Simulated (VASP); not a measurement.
Wanted: the native input for a VASP 6.6.1 run.

* Task: relaxation of cell and atoms
* Functional: LDA
* Potentials or basis: VASP PAW LDA potentials, release 64 (Sr_sv, O)
* Cutoff: 600 eV
* k mesh: 8 × 8 × 8
* Occupations: gaussian, width 0.01 eV
* Spin: no spin polarisation
* Target pressure: 50 GPa
* Dipole correction: no
* Further INCAR settings: ALGO = Normal; EDIFF = 1e-07; IBRION = 2; EDIFFG = -0.001; NSW = 80; ISIF = 3

The structure of SrO lies in POSCAR:

```
SrO
1.0
    0.0000000000      2.5321149604      2.5321149604
    2.5321149604      0.0000000000      2.5321149604
    2.5321149604      2.5321149604      0.0000000000
Sr O
1 1
Direct
    0.0000000000      0.0000000000      0.0000000000
    0.5000000000      0.5000000000      0.5000000000
```

One way to write it, as run:

INCAR

```
SYSTEM = SrO
  PREC = Accurate
  ENCUT = 600
  EDIFF = 1E-7
  ISMEAR = 0
  SIGMA = 0.01
  LREAL = .False.
  LASPH = .True.
  NELM = 120
  ALGO = Normal
  ISIF = 3
  LWAVE = .False.
  LCHARG = .False.
  GGA = CA
  IBRION = 2
  NSW = 80
  EDIFFG = -0.001
  PSTRESS = 500.0
  GGA_COMPAT = .False.
  NELMIN = 4
```

KPOINTS

```
regular mesh
0
Gamma
  8 8 8
  0 0 0
```

Potentials or basis: VASP PAW LDA potentials, release 64 (Sr_sv, O).

The run is started by

```sh
$ cat potpaw_LDA.64/Sr_sv/POTCAR potpaw_LDA.64/O/POTCAR > POTCAR
$ mpirun -np 1 vasp_std > vasp.out
```

It gave:

```json
{
 "Relaxed volume": "12.57 Å³/atom",
 "Relaxed cell": "a = 3.288 Å, b = 3.288 Å, c = 3.288 Å, α = 60.00°, β = 60.00°, γ = 60.00°",
 "Space group after relaxing (to 0.1 Å)": "Fm-3m (No. 225)",
 "Energy change on relaxing (the run minimises the enthalpy)": "+461.5 meV/atom",
 "Ionic steps": "16",
 "Pressure after relaxing": "50.0 GPa",
 "Band gap on the k mesh": "2.14 eV"
}
```

Caveat: the cell is relaxed towards a set pressure, so the run minimises the enthalpy, not the energy; the volume moved by over 15 % at a fixed basis, so the end points are rough.

It took 4.5 min on 1 thread of Intel Xeon 8481C (shared host), peak memory 0.18 GiB.
